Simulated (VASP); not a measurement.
A run of VASP 6.6.1:

INCAR

```
ALGO     = Normal         # electronic algorithm
DIPOL    = 0.5 0.5 0.621
EDIFF    = 1E-6           # SCF threshold, eV
ENCUT    = 400            # plane-wave cutoff, eV
GGA_COMPAT= False        
IDIPOL   = 3            
ISIF     = 2              # what is computed and relaxed
ISMEAR   = 0              # smearing method
LASPH    = True           # aspherical terms in the spheres
LCHARG   = False          # write CHGCAR
LDIPOL   = True         
LREAL    = False          # projectors in reciprocal space
LWAVE    = False          # write WAVECAR
NBANDS   = 18             # bands
NELM     = 120            # most SCF steps
NELMDL   = -8           
PREC     = Accurate       # precision mode
SIGMA    = 0.04           # smearing width, eV
```

The input KPOINTS:

```
k-points
0
Gamma
  12 12 1
```

File POSCAR:

```
PtSe2
1.0
    3.6447697552      0.0000000000      0.0000000000
   -1.8223848776      3.1564631989      0.0000000000
    0.0000000000      0.0000000000     23.5800000000
Se Pt
2 1
Direct
    0.0000000000      0.0000000000      0.5654957924
    0.3333333333      0.6666666667      0.6764572226
    0.6666666667      0.3333333333      0.6209060864
```

Potentials or basis: VASP PAW LDA potentials, release 64 (Se, Pt).

Launch:

```console
$ cat potpaw_LDA.64/Se/POTCAR potpaw_LDA.64/Pt/POTCAR > POTCAR
$ mpirun -np 1 vasp_std > vasp.out
```

Hardware: 1 thread of Intel(R) Xeon(R) Processor (Emerald Rapids), with other jobs on the host.

Q: How long does it take, and how much memory?

A: It took 2.1 min on 1 thread of Intel(R) Xeon(R) Processor (Emerald Rapids) (shared host), peak memory 0.26 GiB. Counts: scf iterations 25, k points 19.
